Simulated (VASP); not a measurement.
# NiO in VASP: further runs, part 2 of 2

VASP 6.6.1. The steps go on from the part before.

### 5 Single point, PBE

Contents of INCAR:

```
SYSTEM = NiO
PREC = Accurate ; ENCUT = 520
EDIFF = 1E-7 ; ISMEAR = 0
SIGMA = 0.1 ; LREAL = .False.
LASPH = .True. ; NELM = 80
ALGO = Normal ; ISIF = 2
LWAVE = .False. ; LCHARG = .False.
GGA = PE ; NBANDS = 24
```

Contents of KPOINTS:

```
Automatic mesh
0
Gamma
  16 16 10
  0 0 0
```

Contents of POSCAR:

```
NiO
1.0
    2.8302264113      0.0000000000      0.0000000000
    0.0000000000      2.8302264113      0.0000000000
    0.0000000000      0.0000000000      5.0097353332
Ni O
2 2
Direct
    0.0000000000      0.5000000000      0.5000000000
    0.5000000000      0.0000000000      0.0000000000
    0.0000000000      0.0000000000      0.2500000000
    0.0000000000      0.0000000000      0.7500000000
```

Potentials or basis: VASP PAW PBE potentials, release 64 (Ni, O).

Run with:

```bash
$ cat potpaw_PBE.64/Ni/POTCAR potpaw_PBE.64/O/POTCAR > POTCAR
$ mpirun -np 1 vasp_std > vasp.out
```

OUTCAR:

```text
SYSTEM = NiO
   PREC = Accurate
   ENCUT = 520
   EDIFF = 1E-7
   ISMEAR = 0
   LREAL = .False.
   LASPH = .True.
   NELM = 80
   ISIF = 2
   GGA = PE

 ion  position               nearest neighbor table
   1  0.000  0.500  0.500-   3 1.89   4 1.89   3 1.89   4 1.89
   2  0.500  0.000  0.000-   3 1.89   4 1.89   3 1.89   4 1.89
   3  0.000  0.000  0.250-   1 1.89   2 1.89   1 1.89   2 1.89
   4  0.000  0.000  0.750-   1 1.89   2 1.89   1 1.89   2 1.89

  LATTYP: Found a simple tetragonal cell.
 ALAT       =     2.8302264113
 C/A-ratio  =     1.7700828857

  Lattice vectors:

 A1 = (   2.8302264113,   0.0000000000,   0.0000000000)
 A2 = (   0.0000000000,   2.8302264113,   0.0000000000)
 A3 = (   0.0000000000,   0.0000000000,   5.0097353332)

Analysis of symmetry for initial positions (statically):
=====================================================================
 Subroutine PRICEL returns:
 Original cell was already a primitive cell.

 Routine SETGRP: Setting up the symmetry group for a
 simple tetragonal supercell.

 Subroutine GETGRP returns: Found 16 space group operations
 (whereof  8 operations were pure point group operations)
 out of a pool of 16 trial point group operations.

The static configuration has the point symmetry D_2h.
 The point group associated with its full space group is D_4h.

Analysis of symmetry for dynamics (positions and initial velocities):
=====================================================================
 Subroutine PRICEL returns:
 Original cell was already a primitive cell.

 Routine SETGRP: Setting up the symmetry group for a
 simple tetragonal supercell.

 Subroutine GETGRP returns: Found 16 space group operations
 (whereof  8 operations were pure point group operations)
 out of a pool of 16 trial point group operations.

[... 115 lines left out ...]
   PSTRESS=    0.0 pullay stress
   NELECT =      32.0000    total number of electrons
   NUPDOWN=      -1.0000    fix difference up-down
   EMIN   =  10.00;   EMAX   =-10.00  energy-range for DOS
   EFERMI =   0.00;   METHOD = LEGACY
   ISMEAR =     0;   SIGMA  =   0.10  broadening in eV -4-tet -1-fermi 0-gaus
   EFERMI_NEDOS =   21; number of points for ismear=-14 and -15
   IALGO  =     38    algorithm
   IMIX   =      4    mixing-type and parameters
     AMIX     =   0.40;   BMIX     =  1.00
     AMIX_MAG =   1.60;   BMIX_MAG =  1.00
  volume/ion in A,a.u.               =      10.03        67.70
  Fermi-wavevector in a.u.,A,eV,Ry     =   1.518119  2.868829 31.357142  2.304685
  Thomas-Fermi vector in A             =   2.627283
   LORBIT       =      0    0 simple, 1 ext, 2 COOP (PROOUT), +10 PAW based schemes
   GGA     = PE    functional components
   LHFCALC =     F    Hartree Fock is set to
   AEXX    =    0.0000 exact exchange contribution
   IVDW    =     0    specifies the selected vdW correction
   LEPSILON=     F    determine dielectric tensor
   LRPA    =     F    only Hartree local field effects (RPA)
 non-spin polarized calculation
 Gauss-broadening in eV      SIGMA  =   0.10
  energy-cutoff  :      520.00
  volume of cell :       40.13
 maximum number of plane-waves:      1103
 NGX is ok and might be reduce to    24
   NGX = 11   NGY = 11   NGZ = 19

 number of electron      31.9999983 magnetization

 Free energy of the ion-electron system (eV)
  ---------------------------------------------------
  ext. energy  EPLUGINS =         0.00000000
  ---------------------------------------------------
  free energy    TOTEN  =       -24.27002862 eV

  energy without entropy =      -24.26076539  energy(sigma->0) =      -24.26539701

 E-fermi :   6.6026     XC(G=0): -11.9246

 val. band max:        6.6003977197   @ k =   0.5000   0.5000   0.5000
 cond. band min:       6.6064966959   @ k =   0.5000   0.1875   0.0000
 fundamental gap:      0.0060989762
 Fermi energy:         6.6026264812

 k-point     1 :       0.0000    0.0000    0.0000
  band No.  band energies     occupation
      1     -14.1796      2.00000
      2     -12.6691      2.00000
      3      -2.3451      2.00000
      4       0.6971      2.00000
      5       0.6971      2.00000
      6       2.6298      2.00000
[... 637 lines left out ...]
     23      20.1283      0.00000
     24      20.4918      0.00000

 [... further k-points ...]
[... 5 lines left out ...]
  --------------------------------------------------------------------------------------
  -------------------------------------------------------------------------------------
  Total        0.1042804      0.1042804      0.2176007     -0.0000000      0.0000000      0.0000000
  in kB        4.1634770      4.1634770      8.6878767     -0.0000000      0.0000000      0.0000000
  external PRESSURE =       5.6716102 kB  Pullay stress =       0.0000000 kB

 VOLUME and BASIS-vectors are now :
 -----------------------------------------------------------------------------
  energy-cutoff  :      520.00
  volume of cell :       40.13
      direct lattice vectors                 reciprocal lattice vectors
     2.830226411  0.000000000  0.000000000     0.353328623  0.000000000  0.000000000
     0.000000000  2.830226411  0.000000000     0.000000000  0.353328623  0.000000000
     0.000000000  0.000000000  5.009735333     0.000000000  0.000000000  0.199611343

 POSITION                                       TOTAL-FORCE (eV/Angst)
 -----------------------------------------------------------------------------------
      0.00000      1.41511      2.50487         0.000000     -0.000000     -0.000000
      1.41511      0.00000      0.00000         0.000000     -0.000000     -0.000000
      0.00000      0.00000      1.25243        -0.000000      0.000000      0.000000
      0.00000      0.00000      3.75730         0.000000     -0.000000     -0.000000
 -----------------------------------------------------------------------------------
    total drift:                                0.000000      0.000000     -0.000000

  FREE ENERGIE OF THE ION-ELECTRON SYSTEM (eV)
  ---------------------------------------------------
  free  energy   TOTEN  =       -24.2700286205 eV

  energy  without entropy=      -24.2607653925  energy(sigma->0) =      -24.26539701
```

OSZICAR:

```text
N       E                     dE             d eps       ncg     rms          rms(c)
DAV:   1     0.251374291960E+03    0.25137E+03   -0.15512E+04 13048   0.174E+03
DAV:   2    -0.521064456199E+01   -0.25658E+03   -0.23028E+03 13464   0.360E+02
DAV:   3    -0.295650842061E+02   -0.24354E+02   -0.23610E+02 15816   0.129E+02
DAV:   4    -0.299821393314E+02   -0.41706E+00   -0.41663E+00 14576   0.175E+01
DAV:   5    -0.299906529490E+02   -0.85136E-02   -0.85133E-02 17272   0.235E+00    0.235E+01
DAV:   6    -0.286812830912E+02    0.13094E+01   -0.30925E+01 17448   0.107E+02    0.241E+01
DAV:   7    -0.242750908198E+02    0.44062E+01   -0.11907E+01 15184   0.948E+01    0.748E+00
DAV:   8    -0.242693734072E+02    0.57174E-02   -0.15590E+00 16400   0.131E+01    0.202E+00
DAV:   9    -0.242705247813E+02   -0.11514E-02   -0.92509E-02 14136   0.270E+00    0.463E-01
DAV:  10    -0.242699377938E+02    0.58699E-03   -0.36340E-03 17848   0.107E+00    0.134E-01
DAV:  11    -0.242700376749E+02   -0.99881E-04   -0.75533E-04 16736   0.281E-01    0.595E-02
DAV:  12    -0.242700196008E+02    0.18074E-04   -0.80138E-05 15840   0.101E-01    0.247E-02
DAV:  13    -0.242700290079E+02   -0.94071E-05   -0.15315E-05 16296   0.531E-02    0.776E-03
DAV:  14    -0.242700284962E+02    0.51173E-06   -0.14166E-06 19136   0.182E-02    0.222E-03
DAV:  15    -0.242700287373E+02   -0.24113E-06   -0.48954E-07 13704   0.562E-03    0.156E-03
DAV:  16    -0.242700286219E+02    0.11547E-06   -0.44330E-08  9960   0.275E-03    0.450E-04
DAV:  17    -0.242700286205E+02    0.13197E-08   -0.18303E-08  7288   0.118E-03
   1 F= -.24270029E+02 E0= -.24265397E+02  d E =-.926323E-02
```

It took 3.1 min on 1 thread of Intel Xeon Platinum 8259CL at 2.50GHz (Skylake/Cascade Lake), shared host; peak memory 0.33 GiB.

What came out:

```
Free energy            : -24.2700 eV
Pressure               : 0.6 GPa
Band gap on the k mesh : zero (bands 16 and 17 overlap by 0.35 eV)
```

Levels at points of the mesh, in eV from the Fermi level:
```tsv
k point	band 12	band 13	band 14	band 15	band 16	band 17	band 18	band 19	band 20	band 21
(0.00, 0.00, 0.00)	-1.29	-1.29	-1.19	-1.07	-1.06	1.53	1.53	2.73	6.61	8.62
(0.50, 0.00, 0.00)	-1.45	-1.26	-0.86	-0.60	-0.15	1.00	1.18	4.27	7.00	7.55
(0.50, 0.50, 0.00)	-1.45	-1.45	-1.23	-0.52	0.21	0.21	1.94	2.46	8.18	11.49
(0.00, 0.00, 0.50)	-1.65	-1.13	-1.13	-0.54	-0.54	0.84	0.84	4.56	4.56	12.78
(0.50, 0.00, 0.50)	-1.60	-1.50	-1.15	-0.94	-0.38	0.94	1.57	4.72	7.13	8.83
(0.50, 0.50, 0.50)	-1.47	-1.03	-1.03	0.00	0.00	0.45	0.45	4.67	4.67	12.15
```

Caveat: the run has no spin polarisation; semilocal functionals often make such compounds metallic where correlation or magnetic order opens a gap, which also shifts bond lengths.

### 6 Summary

```csv
cell,k mesh,smearing,gap on the mesh (eV),pressure (GPa)
"a = 2.829, b = 2.829, c = 5.016 Å, 4 atoms",6 × 6 × 4,gaussian 0.1 eV,none,0.5
"a = 2.831, b = 2.827, c = 5.016 Å, angles 90.0°, 4 atoms",8 × 6 × 4,gaussian 0.2 eV,none,0.6
"a = 2.830, b = 2.830, c = 5.010 Å, 4 atoms",16 × 16 × 10,gaussian 0.1 eV,none,0.6
```

Alike in all rows: task single point; level PBE; potentials or basis VASP PAW PBE potentials, release 64 (Ni, O); no spin polarisation; cutoff (eV) 520.

Caveats: some runs use coarse meshes; the run has no spin polarisation; semilocal functionals often make such compounds metallic where correlation or magnetic order opens a gap, which also shifts bond lengths.

Absolute energies hang on the potentials; compare differences alone.
